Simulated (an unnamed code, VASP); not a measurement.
**One calculation of YMg2MnC6N6, two programs**

INCAR

```
  ALGO = Normal
  EDIFF = 1E-7
  ENCUT = 520
  GGA = PE
  ISIF = 2
  ISMEAR = 0
  ISPIN = 2
  LASPH = True
  LCHARG = False
  LMAXMIX = 4
  LORBIT = 11
  LREAL = Auto
  LWAVE = False
  MAGMOM = 0 0 0 4 0 0 0 0 0 0 0 0 0 0 0 0
  NBANDS = 59
  NELM = 150
  PREC = Accurate
  SIGMA = 0.1
```

File KPOINTS:

```
k-points
0
Gamma
  4 4 4
```

Contents of POSCAR:

```
YMg2MnC6N6
1.0
    0.0000000000      5.3180000000      5.3180000000
    5.3180000000      0.0000000000      5.3180000000
    5.3180000000      5.3180000000      0.0000000000
Y Mg Mn C N
1 2 1 6 6
Direct
    0.5000000000      0.5000000000      0.5000000000
    0.2500000000      0.2500000000      0.2500000000
    0.7500000000      0.7500000000      0.7500000000
    0.0000000000      0.0000000000      0.0000000000
    0.8177886400      0.1822113600      0.1822113600
    0.1822113600      0.8177886400      0.1822113600
    0.1822113600      0.1822113600      0.8177886400
    0.1822113600      0.8177886400      0.8177886400
    0.8177886400      0.1822113600      0.8177886400
    0.8177886400      0.8177886400      0.1822113600
    0.7077848800      0.2922151200      0.2922151200
    0.2922151200      0.7077848800      0.2922151200
    0.2922151200      0.2922151200      0.7077848800
    0.2922151200      0.7077848800      0.7077848800
    0.7077848800      0.2922151200      0.7077848800
    0.7077848800      0.7077848800      0.2922151200
```

Input for the unnamed code:

```yaml
crystal:
  lattice:
    - [0.0, 5.318, 5.318]
    - [5.318, 0.0, 5.318]
    - [5.318, 5.318, 0.0]
  atoms:
    - { symbol: "Y", position: [0.5, 0.5, 0.5] }
    - { symbol: Mg, position: [0.25, 0.25, 0.25] }
    - { symbol: Mg, position: [0.75, 0.75, 0.75] }
    - { symbol: Mn, position: [0.0, 0.0, 0.0], spin: 4.0 }
    - { symbol: C, position: [0.81778864, 0.18221136, 0.18221136] }
    - { symbol: C, position: [0.18221136, 0.81778864, 0.18221136] }
    - { symbol: C, position: [0.18221136, 0.18221136, 0.81778864] }
    - { symbol: C, position: [0.18221136, 0.81778864, 0.81778864] }
    - { symbol: C, position: [0.81778864, 0.18221136, 0.81778864] }
    - { symbol: C, position: [0.81778864, 0.81778864, 0.18221136] }
    - { symbol: "N", position: [0.70778488, 0.29221512, 0.29221512] }
    - { symbol: "N", position: [0.29221512, 0.70778488, 0.29221512] }
    - { symbol: "N", position: [0.29221512, 0.29221512, 0.70778488] }
    - { symbol: "N", position: [0.29221512, 0.70778488, 0.70778488] }
    - { symbol: "N", position: [0.70778488, 0.29221512, 0.70778488] }
    - { symbol: "N", position: [0.70778488, 0.70778488, 0.29221512] }
basis:
  ecutwfc: 420
kpoints:
  mp_grid: { grid: [4, 4, 4] }
hamiltonian:
  xc: pbe
scf:
  occupations: { method: gaussian, width: 0.1 }
  lower_state_search: "off"
output:
  forces: true
  stress: true
  eigenvalues: true
  populations: true
magnetization:
  spin_polarized: true
```

Alike in both runs: task single point; functional PBE; k mesh 4 × 4 × 4; occupations gaussian, width 0.1 eV; collinear spin.

```csv
,VASP,unnamed code
version,VASP 6.6.1,unnamed code
potentials or method,"VASP PAW PBE potentials, release 64 (Y_sv, Mg, Mn_pv, C, N)","scalar-relativistic, plane waves, PAW"
plane-wave cutoff (eV),520,420
valence electrons in the cell,82,100
```

```tsv
	VASP	unnamed code	unnamed code less VASP
gap on the k mesh at the Fermi level (eV)	none	none	-
pressure (GPa)	5.1	4.8	-0.30
rms of the force components (eV/Å)	1.020	0.842	-0.1786
net moment per atom (μB)	0.10	0.12	+0.025
size of the moment on the site where the two differ most (μB)	0.19	0.55	+0.360
```

Site moments also hang on the region over which each program counts them. Atom by atom the forces differ by 0.235 eV/Å (rms over components). A gap of «none» marks a metal or a gap that the smearing closes. VASP's potentials hold 82 valence electrons a cell and the unnamed code's 100, so a difference there can come from the potentials and not from the codes.

Noted on VASP's run: the standard files for N, O and F lose accuracy on very short bonds.

Run times:

- unnamed code: 55 s of wall time on 1 thread of an Arm Neoverse V2, started by `dft run input.yaml --threads 1 --pin off --max-ram 2560MiB --backend cpu --events-out ev --progress --plain --runs-dir out`.

Each time is that of a single run on a host shared with other jobs, which can slow it. A time includes anything else that the run computed. The unnamed code was a development build.
